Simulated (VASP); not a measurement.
Here is a VASP 6.6.1 calculation.

The input INCAR:

```
SYSTEM = MoS2
PREC = Accurate
ENCUT = 600
EDIFF = 1E-6
ISMEAR = 0
SIGMA = 0.01
LREAL = .False.
LASPH = .True.
NELM = 100
ALGO = Normal
ISIF = 3
LWAVE = .False.
LCHARG = .False.
GGA = PE
IVDW = 12
IBRION = 2
NSW = 80
EDIFFG = -0.001
```

The input KPOINTS:

```
regular mesh
0
Gamma
  12 12 3
  0 0 0
```

File POSCAR:

```
MoS2
1.0
    3.1690000000      0.0000000000      0.0000000000
   -1.5845000000      2.7444345046      0.0000000000
    0.0000000000      0.0000000000     12.3240000000
Mo S
2 4
Direct
    0.3333333333      0.6666666667      0.2500000000
    0.6666666667      0.3333333333      0.7500000000
    0.3333333333      0.6666666667      0.6230000000
    0.6666666667      0.3333333333      0.1230000000
    0.3333333333      0.6666666667      0.8770000000
    0.6666666667      0.3333333333      0.3770000000
```

Potentials or basis: VASP PAW PBE potentials, release 64 (Mo_sv, S).

Run with:

```console
$ cat potpaw_PBE.64/Mo_sv/POTCAR potpaw_PBE.64/S/POTCAR > POTCAR
$ mpirun -np 1 vasp_std > vasp.out
```

(1) Estimate the dispersion energy per atom.

(2) Estimate the relaxed volume.

(3) Estimate the band gap on the k mesh.

(4) Estimate the space group after relaxing (to 0.1 Å).

Results:

(1) -0.438 eV.

(2) 17.29 Å³/atom.

(3) 0.80 eV (least direct gap 1.71 eV).

(4) P6_3/mmc (No. 194).

Run time: the PBE+D3(BJ) cell relaxation behind this (6 atoms in its input) took 14 min of wall time on one MPI rank of Intel Xeon 6975P-C (Granite Rapids). The host was shared with other jobs.
